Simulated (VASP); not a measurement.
# B2RuN3 (P4mm) in VASP: single point with PBE

Aim: the single point of B2RuN3 with PBE.

Everything below comes from runs of VASP 6.6.1. Logs are shortened: lines on timing, memory, paths and dates and some standing lists are left out, and cuts for length are marked.

## (1) The cell of the first run

Symmetry: P4mm, No. 99, tetragonal system. The conventional cell has a = 3.236 Å, b = 3.236 Å, c = 4.361 Å, α = 90.00°, β = 90.00°, γ = 90.00°. Within 2.2 Å of B (site symmetry 2mm) lie 4 N at 1.67 to 1.68 Å. Ru (site symmetry 4mm) has 6 N at 2.06 to 2.36 Å and 4 B at 2.46 Å within 2.7 Å. N (site symmetry 4mm) has 4 B at 1.68 Å and 1 Ru at 2.06 Å within 2.2 Å. Within 2.0 Å of N (site symmetry 4mm) lie 1 N at 1.50 Å. Within 2.0 Å of N (site symmetry 4mm) lie 1 N at 1.50 Å and 4 B at 1.67 Å.

The cell was generated, and may not be a known phase.

## (2) Single point, PBE, collinear spin, ferromagnetic start

INCAR

```
PREC = Accurate
ENCUT = 600
EDIFF = 1E-6
ISMEAR = 0
SIGMA = 0.15
LREAL = F
LASPH = T
NELM = 200
ALGO = Normal
ISIF = 2
LWAVE = F
LCHARG = T
ISPIN = 2
MAGMOM = 0 0 1 0 0 0
LORBIT = 11
LMAXMIX = 4
GGA = PE
LELF = T
LVHAR = T
NBANDS = 30
GGA_COMPAT = F
```

KPOINTS

```
Automatic mesh
0
Gamma
  3 3 3
```

POSCAR

```
B2RuN3
1.0
    3.2358906515      0.0000000000      0.0000000000
    0.0000000000      3.2358906515      0.0000000000
    0.0000000000      0.0000000000      4.3608528746
B Ru N
2 1 3
Direct
    0.5000000000      0.0000000000      0.7781293153
    0.0000000000      0.5000000000      0.7781293153
    0.5000000000      0.5000000000      0.2025262042
    0.5000000000      0.5000000000      0.6747130745
    0.0000000000      0.0000000000      0.3353559151
    0.0000000000      0.0000000000      0.6796633756
```

Potentials or basis: VASP PAW PBE potentials, release 64 (B, Ru_pv, N).

The run is started by

```sh
cat potpaw_PBE.64/B/POTCAR potpaw_PBE.64/Ru_pv/POTCAR potpaw_PBE.64/N/POTCAR > POTCAR
mpirun -np 1 vasp_std > vasp.out
```

OUTCAR:

```text
PREC = Accurate
   ENCUT = 600
   EDIFF = 1E-6
   ISMEAR = 0
   LREAL = F
   LASPH = T
   NELM = 200
   ISIF = 2
   ISPIN = 2
   LORBIT = 11
   GGA = PE

 ion  position               nearest neighbor table
   1  0.500  0.000  0.778-   6 1.67   6 1.67   4 1.68   4 1.68   3 2.46   3 2.46
   2  0.000  0.500  0.778-   6 1.67   6 1.67   4 1.68   4 1.68   3 2.46   3 2.46
   3  0.500  0.500  0.203-   4 2.06   4 2.30   5 2.36   5 2.36   5 2.36   5 2.36   2 2.46   2 2.46
                             1 2.46   1 2.46
   4  0.500  0.500  0.675-   1 1.68   2 1.68   1 1.68   2 1.68   3 2.06   3 2.30
   5  0.000  0.000  0.335-   6 1.50   3 2.36   3 2.36   3 2.36   3 2.36
   6  0.000  0.000  0.680-   5 1.50   2 1.67   1 1.67   2 1.67   1 1.67

  LATTYP: Found a simple tetragonal cell.
 ALAT       =     3.2358906515
 C/A-ratio  =     1.3476514951

  Lattice vectors:

 A1 = (   3.2358906515,   0.0000000000,   0.0000000000)
 A2 = (   0.0000000000,   3.2358906515,   0.0000000000)
 A3 = (   0.0000000000,   0.0000000000,   4.3608528746)

Analysis of symmetry for initial positions (statically):
=====================================================================
 Subroutine PRICEL returns:
 Original cell was already a primitive cell.

 Routine SETGRP: Setting up the symmetry group for a
 simple tetragonal supercell.

 Subroutine GETGRP returns: Found  8 space group operations
 (whereof  8 operations were pure point group operations)
 out of a pool of 16 trial point group operations.

The static configuration has the point symmetry C_4v.

Analysis of symmetry for dynamics (positions and initial velocities):
=====================================================================
 Subroutine PRICEL returns:
 Original cell was already a primitive cell.

 Routine SETGRP: Setting up the symmetry group for a
 simple tetragonal supercell.

 Subroutine GETGRP returns: Found  8 space group operations
 (whereof  8 operations were pure point group operations)
 out of a pool of 16 trial point group operations.

The dynamic configuration has the point symmetry C_4v.

Analysis of structural, dynamic, and magnetic symmetry:
=====================================================================
 Subroutine PRICEL returns:
 Original cell was already a primitive cell.

 Routine SETGRP: Setting up the symmetry group for a
 simple tetragonal supercell.

 Subroutine GETGRP returns: Found  8 space group operations
 (whereof  8 operations were pure point group operations)
 out of a pool of 16 trial point group operations.

The overall configuration has the point symmetry C_4v.

 Subroutine INISYM returns: Found  8 space group operations
 (whereof  8 operations are pure point group operations),
 and found     1 'primitive' translations

----------------------------------------------------------------------------------------

                                     Primitive cell

  volume of cell :      45.6624

  direct lattice vectors                    reciprocal lattice vectors
     3.235890652  0.000000000  0.000000000     0.309033928  0.000000000  0.000000000
     0.000000000  3.235890652  0.000000000     0.000000000  0.309033928  0.000000000
     0.000000000  0.000000000  4.360852875     0.000000000  0.000000000  0.229312941

  length of vectors
     3.235890652  3.235890652  4.360852875     0.309033928  0.309033928  0.229312941

  position of ions in fractional coordinates (direct lattice)
     0.500000000  0.000000000  0.778129315
     0.000000000  0.500000000  0.778129315
     0.500000000  0.500000000  0.202526204
     0.500000000  0.500000000  0.674713074
     0.000000000  0.000000000  0.335355915
     0.000000000  0.000000000  0.679663376

  ion indices of the primitive-cell ions
   primitive index   ion index
                 1           1
                 2           2
                 3           3
                 4           4
                 5           5
                 6           6

----------------------------------------------------------------------------------------

 KPOINTS: Automatic mesh

Automatic generation of k-mesh.
 Grid dimensions read from file:
 generate k-points for:    3    3    3

 Generating k-lattice:

  Cartesian coordinates                     Fractional coordinates (reciprocal lattice)
     0.103011309  0.000000000  0.000000000     0.333333333  0.000000000  0.000000000
     0.000000000  0.103011309  0.000000000     0.000000000  0.333333333  0.000000000
     0.000000000  0.000000000  0.076437647     0.000000000  0.000000000  0.333333333

  Length of vectors
     0.103011309  0.103011309  0.076437647

  Shift w.r.t. Gamma in fractional coordinates (k-lattice)
     0.000000000  0.000000000  0.000000000

 Subroutine IBZKPT returns following result:
 ===========================================

 Found      6 irreducible k-points:

 Following reciprocal coordinates:
            Coordinates               Weight
  0.000000  0.000000  0.000000      1.000000
  0.333333  0.000000  0.000000      4.000000
  0.333333  0.333333  0.000000      4.000000
  0.000000  0.000000  0.333333      2.000000
  0.333333  0.000000  0.333333      8.000000
  0.333333  0.333333  0.333333      8.000000
   k-points           NKPTS =      6   k-points in BZ     NKDIM =      6   number of bands    NBANDS=     30
   number of dos      NEDOS =    301   number of ions     NIONS =      6
   total plane-waves  NPLWV =  28224
   dimension x,y,z NGX =    28 NGY =   28 NGZ =   36
   dimension x,y,z NGXF=    56 NGYF=   56 NGZF=   72
   ions per type =               2   1   3
   NGX,Y,Z   is equivalent  to a cutoff of  14.39, 14.39, 13.72 a.u.
   NGXF,Y,Z  is equivalent  to a cutoff of  28.77, 28.77, 27.45 a.u.
 SYSTEM =  unknown system
   PREC   = accura    normal or accurate (medium, high low for compatibility)
   ISTART =      0    job   : 0-new  1-cont  2-samecut
   ICHARG =      2    charge: 1-file 2-atom 10-const
   ISPIN  =      2    spin polarized calculation?
   LNONCOLLINEAR =      F non collinear calculations
   LSORBIT =      F    spin-orbit coupling
   LASPH  =      T    aspherical Exc in radial PAW
   ENCUT  =  600.0 eV  44.10 Ry    6.64 a.u.   6.46  6.46  8.71*2*pi/ulx,y,z
   NELM   =    200;   NELMIN=  2; NELMDL= -5     # of ELM steps
   EDIFF  = 0.1E-05   stopping-criterion for ELM
   LREAL  =      F    real-space projection
   EDIFFG = 0.1E-04   stopping-criterion for IOM
   NSW    =      0    number of steps for IOM
   IBRION =     -1    ionic relax: 0-MD 1-quasi-New 2-CG
   NFREE  =      0    steps in history (QN), initial steepest desc. (CG)
   ISIF   =      2    stress and relaxation
   ISYM   =      2    0-nonsym 1-usesym 2-fastsym
   POTIM  = 0.5000    time-step for ionic-motion
   TEBEG  =    0.0;   TEEND  =   0.0 temperature during run
   PSTRESS=    0.0 pullay stress
   NELECT =      35.0000    total number of electrons
   NUPDOWN=      -1.0000    fix difference up-down
   EMIN   =  10.00;   EMAX   =-10.00  energy-range for DOS
   EFERMI =   0.00;   METHOD = LEGACY
   ISMEAR =     0;   SIGMA  =   0.15  broadening in eV -4-tet -1-fermi 0-gaus
   EFERMI_NEDOS =   21; number of points for ismear=-14 and -15
   IALGO  =     38    algorithm
   IMIX   =      4    mixing-type and parameters
     AMIX     =   0.40;   BMIX     =  1.00
     AMIX_MAG =   1.60;   BMIX_MAG =  1.00
  volume/ion in A,a.u.               =       7.61        51.36
  Fermi-wavevector in a.u.,A,eV,Ry     =   1.498228  2.831240 30.540809  2.244686
  Thomas-Fermi vector in A             =   2.610014
   LORBIT       =     11    0 simple, 1 ext, 2 COOP (PROOUT), +10 PAW based schemes
   GGA     = PE    functional components
   LHFCALC =     F    Hartree Fock is set to
   AEXX    =    0.0000 exact exchange contribution
   IVDW    =     0    specifies the selected vdW correction
   LEPSILON=     F    determine dielectric tensor
   LRPA    =     F    only Hartree local field effects (RPA)
 spin polarized calculation
 Gauss-broadening in eV      SIGMA  =   0.15
  energy-cutoff  :      600.00
  volume of cell :       45.66
 maximum number of plane-waves:      1538
 NGX is ok and might be reduce to    28

 number of electron      35.0000003 magnetization       0.7692897

 Free energy of the ion-electron system (eV)
  ---------------------------------------------------
  ext. energy  EPLUGINS =         0.00000000
  ---------------------------------------------------
  free energy    TOTEN  =       -41.63786025 eV

  energy without entropy =      -41.61544930  energy(sigma->0) =      -41.62665477

 E-fermi :   9.8337     XC(G=0): -13.1021

 val. band max:        9.7758453464   @ k =   0.3333   0.0000   0.0000
 cond. band min:       9.9509202133   @ k =   0.0000   0.0000   0.0000
 fundamental gap:      0.1750748669
 Fermi energy:         9.8337058394

 spin component 1

 k-point     1 :       0.0000    0.0000    0.0000
  band No.  band energies     occupation
      1     -33.5197      1.00000
      2     -33.5197      1.00000
      3     -33.4886      1.00000
      4     -12.1470      1.00000
      5      -6.5954      1.00000
      6      -2.6331      1.00000
[... 21 lines left out ...]
     28      20.2831      0.00000
     29      23.1711      0.00000

 k-point     2 :       0.3333    0.0000    0.0000
  band No.  band energies     occupation
      1     -33.5836      1.00000
      2     -33.5136      1.00000
      3     -33.4819      1.00000
      4     -11.1937      1.00000
      5      -8.0584      1.00000
      6      -3.9285      1.00000
[... 120 lines left out ...]
 k-point     6 :       0.3333    0.3333    0.3333
  band No.  band energies     occupation
      1     -33.5760      1.00000
      2     -33.5747      1.00000
      3     -33.4798      1.00000
      4     -10.3827      1.00000
      5      -7.9134      1.00000
      6      -4.3735      1.00000
[... 21 lines left out ...]
     28      20.7088      0.00000
     29      21.8618      0.00000
 Fermi energy:         9.8337058394

 spin component 2

 k-point     1 :       0.0000    0.0000    0.0000
  band No.  band energies     occupation
      1     -33.1838      1.00000
      2     -32.9123      1.00000
      3     -32.9123      1.00000
      4     -12.1158      1.00000
      5      -6.5414      1.00000
      6      -2.5745      1.00000
[... 21 lines left out ...]
     28      21.1072      0.00000
     29      23.1920      0.00000

 k-point     2 :       0.3333    0.0000    0.0000
  band No.  band energies     occupation
      1     -33.1770      1.00000
      2     -32.9775      1.00000
      3     -32.9060      1.00000
      4     -11.1605      1.00000
      5      -8.0297      1.00000
      6      -3.8541      1.00000
[... 120 lines left out ...]
 k-point     6 :       0.3333    0.3333    0.3333
  band No.  band energies     occupation
      1     -33.1750      1.00000
      2     -32.9696      1.00000
      3     -32.9682      1.00000
      4     -10.3473      1.00000
      5      -7.8923      1.00000
      6      -4.2926      1.00000
[... 21 lines left out ...]
     28      21.1089      0.00000
     29      21.9423      0.00000
 [bands above 29 left out]

------------------------ aborting loop because EDIFF is reached ----------------------------------------

  FORCE on cell =-STRESS in cart. coord.  units (eV):
  Direction    XX          YY          ZZ          XY          YZ          ZX
  --------------------------------------------------------------------------------------
  -------------------------------------------------------------------------------------
  Total        0.2149513      0.2149513      0.4356146      0.0000000      0.0000000      0.0000000
  in kB        7.5420883      7.5420883     15.2845940      0.0000000      0.0000000      0.0000000
  external PRESSURE =      10.1229236 kB  Pullay stress =       0.0000000 kB

 VOLUME and BASIS-vectors are now :
 -----------------------------------------------------------------------------
  energy-cutoff  :      600.00
  volume of cell :       45.66
      direct lattice vectors                 reciprocal lattice vectors
     3.235890652  0.000000000  0.000000000     0.309033928  0.000000000  0.000000000
     0.000000000  3.235890652  0.000000000     0.000000000  0.309033928  0.000000000
     0.000000000  0.000000000  4.360852875     0.000000000  0.000000000  0.229312941

 POSITION                                       TOTAL-FORCE (eV/Angst)
 -----------------------------------------------------------------------------------
      1.61795      0.00000      3.39331         0.000000     -0.000000     -0.067870
      0.00000      1.61795      3.39331         0.000000     -0.000000     -0.067870
      1.61795      1.61795      0.88319         0.000000     -0.000000     -0.069080
      1.61795      1.61795      2.94232         0.000000      0.000000      0.102964
      0.00000      0.00000      1.46244        -0.000000     -0.000000     -0.014751
      0.00000      0.00000      2.96391         0.000000     -0.000000      0.116608
 -----------------------------------------------------------------------------------
    total drift:                                0.000000      0.000000     -0.000364

  FREE ENERGIE OF THE ION-ELECTRON SYSTEM (eV)
  ---------------------------------------------------
  free  energy   TOTEN  =       -41.6378602494 eV

  energy  without entropy=      -41.6154492959  energy(sigma->0) =      -41.62665477

 total charge

# of ion       s       p       d       tot
------------------------------------------
    1        0.629   1.090   0.000   1.719
    2        0.629   1.090   0.000   1.719
    3        0.261   6.217   5.997  12.475
    4        1.272   2.570   0.000   3.841
    5        1.278   2.266   0.000   3.543
    6        1.245   2.605   0.000   3.850
--------------------------------------------------
tot          5.313  15.838   5.997  27.148

 magnetization (x)

# of ion       s       p       d       tot
------------------------------------------
    1        0.004   0.001   0.000   0.004
    2        0.004   0.001   0.000   0.004
    3        0.008   0.007   0.632   0.647
    4        0.001   0.002   0.000   0.003
    5        0.022   0.039   0.000   0.061
    6        0.001   0.009   0.000   0.010
--------------------------------------------------
tot          0.040   0.058   0.632   0.730
```

It took 23 s on 1 thread of Intel Xeon 8481C, shared host; peak memory 0.19 GiB.

Results:

- Free energy: -41.6379 eV
- Pressure: 1.0 GPa
- Largest force: 0.117 eV/Å
- Net moment: 0.77 μB per cell
- Site moments: B +0.00; Ru +0.65; N +0.00, +0.06, +0.01 μB
- Valence electrons inside the program's atomic spheres: B 1.72; Ru 12.47; N 3.84, 3.54, 3.85

Forces on the atoms (eV/Å):
```
B    0.000  0.000 -0.068
B    0.000  0.000 -0.068
Ru   0.000  0.000 -0.069
N    0.000  0.000  0.103
N    0.000  0.000 -0.015
N    0.000  0.000  0.117
```

Stress tensor (GPa, compression positive):
```
0.75 0.00 0.00
0.00 0.75 0.00
0.00 0.00 1.53
```

Caveat: the k points lie up to 0.65 Å⁻¹ apart.
